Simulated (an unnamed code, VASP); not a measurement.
One calculation of B5P, two programs

```
CELL_PARAMETERS angstrom
4.60000 -2.66000 0.00000
4.60000 2.66000 0.00000
-3.07791 0.00000 4.54605
ATOMIC_POSITIONS crystal
B 0.77900 0.36900 0.92700
B 0.36900 0.77900 0.92700
B 0.22100 0.63100 0.07300
B 0.63100 0.22100 0.07300
B 0.01000 0.01000 0.67400
B 0.99000 0.99000 0.32600
B 0.01000 0.65400 0.67400
B 0.99000 0.34600 0.32600
B 0.65400 0.01000 0.67400
B 0.34600 0.99000 0.32600
P 0.22100 0.22100 0.07300
P 0.77900 0.77900 0.92700
```

Alike in both runs: task relaxation of cell and atoms; functional PBE; k mesh 4 × 4 × 4; occupations gaussian, width 0.2 eV; no spin polarisation.

|  | VASP | unnamed code |
| --- | --- | --- |
| version | VASP 6.6.1 | unnamed code |
| potentials or method | VASP PAW PBE potentials, release 64 (B, P) | scalar-relativistic, plane waves, PAW |
| plane-wave cutoff (eV) | 500 | 420 |
| valence electrons in the cell | 40 | 40 |

The unnamed code gave:

| Property | Result |
| --- | --- |
| gap on the k mesh at the Fermi level, each at its own relaxed structure (eV) | none |
| relaxed volume (Å³/atom) | 8.71 |
| relaxed length of the cell vector where the two differ most in proportion (Å) | 5.105 |

Which values does VASP return?

gap on the k mesh at the Fermi level, each at its own relaxed structure (eV): none; relaxed volume (Å³/atom): 8.70; relaxed length of the cell vector where the two differ most in proportion (Å): 5.101.

A gap of «none» marks a metal or a gap that the smearing closes.

The k mesh is coarse, so the values compare programs but aren't converged.

Run times:

- unnamed code: 85 s of wall time on 1 thread of an Intel Xeon at 2.5 GHz (Skylake/Cascade Lake), started by `dft run input.yaml --threads 1 --pin off --max-ram 2560MiB --backend cpu --events-out ev --progress --plain --runs-dir out`.

Each run was timed once on a host shared with other jobs, which can slow it. The unnamed code's time covers its whole relaxation, of 9 steps. The unnamed code was a development build.
